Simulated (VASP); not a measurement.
Write the native input for VASP 6.6.1 that does the following.

```
Task                   : single point
Functional             : PBE
Potentials or basis    : VASP PAW PBE potentials, release 64 (Te, Mo_sv)
Cutoff                 : 500 eV
k mesh                 : 6 × 6 × 2
Occupations            : gaussian, width 0.05 eV
Spin                   : collinear spin
Starting moments       : [0.0, 0.0, 0.0, 0.0, 3.3, -3.3] μB
Hubbard terms          : Mo d U = 4.0 eV
Dipole correction      : no
Further INCAR settings : ALGO = Normal; EDIFF = 1e-06; NBANDS = 39
```

The structure of Te2Mo lies in POSCAR:

```
Te2Mo
1.0
    3.5181997400      0.0000000000      0.0000000000
   -1.7590998700      3.0468503500      0.0000000000
    0.0000000000      0.0000000000     13.9735999500
Te Mo
4 2
Direct
    0.3333333333      0.6666666667      0.6210000000
    0.6666666667      0.3333333333      0.1210000000
    0.3333333333      0.6666666667      0.8790000000
    0.6666666667      0.3333333333      0.3790000000
    0.3333333333      0.6666666667      0.2500000000
    0.6666666667      0.3333333333      0.7500000000
```

The input as run:

INCAR

```
PREC = Accurate
ENCUT = 500
EDIFF = 1E-6
ISMEAR = 0
SIGMA = 0.05
LREAL = False
LASPH = True
NELM = 200
ALGO = Normal
ISIF = 2
LWAVE = False
LCHARG = False
ISPIN = 2
MAGMOM = 0 0 0 0 3.3 -3.3
LORBIT = 11
LMAXMIX = 4
LDAU = True
LDAUTYPE = 2
LDAUL = -1 2
LDAUU = 0 4
LDAUJ = 0 0
LDAUPRINT = 1
GGA = PE
NBANDS = 39
GGA_COMPAT = False
```

KPOINTS

```
regular mesh
0
Gamma
  6 6 2
```

Potentials or basis: VASP PAW PBE potentials, release 64 (Te, Mo_sv).

Command:

```console
$ cat potpaw_PBE.64/Te/POTCAR potpaw_PBE.64/Mo_sv/POTCAR > POTCAR
$ mpirun -np 1 vasp_std > vasp.out
```

It gave:

* Pressure: 4.3 GPa
* Largest force: 0.401 eV/Å
* Band gap on the k mesh: 0.80 eV (least direct gap 1.05 eV)
* Net moment: 0.00 μB per cell
* Valence electrons inside the program's atomic spheres: Te 3.44; Mo 12.32

Caveat: the cell stands under pressure; spin-orbit coupling is left out, which moves the levels of the heavy elements; this functional lacks dispersion, which binds layers or chains, so the pressure and a relaxed spacing across them are unreliable; the U is typed as a test and isn't derived for this compound.

It took 5.4 min on 1 thread of Oxide Virtual Turin-like Processor, with other jobs on the host, peak memory 0.36 GiB.
